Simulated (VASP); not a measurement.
A run of VASP 6.6.1 is set up as follows.

The input INCAR:

```
ALGO = Normal
DIPOL = 0.5 0.5 0.500
EDIFF = 1E-7
EDIFFG = -0.005
ENCUT = 500
GGA = PE
GGA_COMPAT = F
IBRION = 2
IDIPOL = 3
ISIF = 3
ISMEAR = -1
LASPH = T
LATTICE_CONSTRAINTS = .TRUE. .TRUE. .FALSE.
LCHARG = F
LDIPOL = T
LREAL = F
LWAVE = F
NELM = 120
NELMDL = -8
NELMIN = 4
NSW = 80
PREC = Accurate
SIGMA = 0.02
```

KPOINTS

```
k-points
0
Gamma
  12 12 1
```

Contents of POSCAR:

```
MgI2
1.0
    3.6398136500      0.0000000000      0.0000000000
   -1.8199068250      3.1521710859      0.0000000000
    0.0000000000      0.0000000000     18.0000000000
Mg I
1 2
Direct
    0.3333333333      0.6666666667      0.5000000000
    0.6666666667      0.3333333333      0.5987176056
    0.6666666667      0.3333333333      0.4012823944
```

Potentials or basis: VASP PAW PBE potentials, release 64 (Mg, I).

Launch:

```sh
$ cat potpaw_PBE.64/Mg/POTCAR potpaw_PBE.64/I/POTCAR > POTCAR
$ mpirun -np 1 vasp_std > vasp.out
```

Task: Predict the band gap on the k mesh.

Result: 2.96 eV (least direct gap 3.02 eV).

Task: Predict the space group after relaxing (to 0.1 Å).

Result: P-6m2 (No. 187).

Task: What does it give for the relaxed cell?

Result: a = 4.099 Å, b = 4.099 Å, c = 18.000 Å, α = 90.00°, β = 90.00°, γ = 120.00°.

Final structure:
```
Mg I
1.0
     4.09877    0.00000    0.00000
    -2.04938    3.54964    0.00000
     0.00000    0.00000   18.00000
Mg I
1 2
Cartesian
  0.0000 2.3664 9.0000
  2.0494 1.1832 10.8477
  2.0494 1.1832 7.1523
```

Caveat: the relaxation moved the vacuum too, so the length across it says nothing of the material; spin-orbit coupling is left out, which moves the levels of the heavy elements.

The PBE cell relaxation behind this (3 atoms in its input) needed 3.1 min of wall time on one MPI rank of Intel Xeon 6975P-C (Granite Rapids). The host was shared, so the time is rough.
